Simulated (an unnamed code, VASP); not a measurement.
## Sr: VASP beside the unnamed code

```xyz
4
Lattice="4.1925 0.0000 0.0000 -2.0962 3.6308 0.0000 0.0000 0.0000 13.5810" Properties=species:S:1:pos:R:3 pbc="T T T"
Sr    0.0000    0.0000    0.0000
Sr    0.0000    2.4205    3.3952
Sr    0.0000    0.0000    6.7905
Sr    2.0962    1.2103   10.1857
```

Alike in both runs: task relaxation of cell and atoms; functional PBEsol; k mesh 12 × 12 × 4; occupations gaussian, width 0.1 eV; no spin polarisation.

|  | VASP | unnamed code |
| --- | --- | --- |
| version | VASP 6.6.1 | unnamed code |
| potentials or method | VASP PAW PBE potentials, release 64 (Sr_sv) | scalar-relativistic, plane waves, PAW |
| plane-wave cutoff (eV) | 600 | 420 |
| valence electrons in the cell | 40 | 40 |

|  | VASP | unnamed code | unnamed code less VASP |
| --- | --- | --- | --- |
| gap on the k mesh at the Fermi level, each at its own relaxed structure (eV) | none | none | - |
| relaxed volume (Å³/atom) | 52.27 | 52.12 | -0.149 |
| relaxed length of the cell vector where the two differ most in proportion (Å) | 4.196 | 4.190 | -0.0057 |

VASP's potentials were made for PBE, not for PBEsol. A gap of «none» marks a metal or a gap that the smearing closes.

How long it took:

|  | VASP | unnamed code |
| --- | --- | --- |
| wall time | not given | 66 s |
| run on | 1 core | 1 thread |
| processor | Intel Xeon 8259CL | Arm Neoverse V1 |
| launch command | `mpirun -np 1 vasp_std > vasp.out` | `dft run input.yaml --threads 1 --pin off --max-ram 2560MiB --backend cpu --events-out ev --progress --plain --runs-dir out` |

Each time is that of a single run on a shared host, so it is rough. The unnamed code's time covers its whole relaxation, of 4 steps. The unnamed code was a development build.
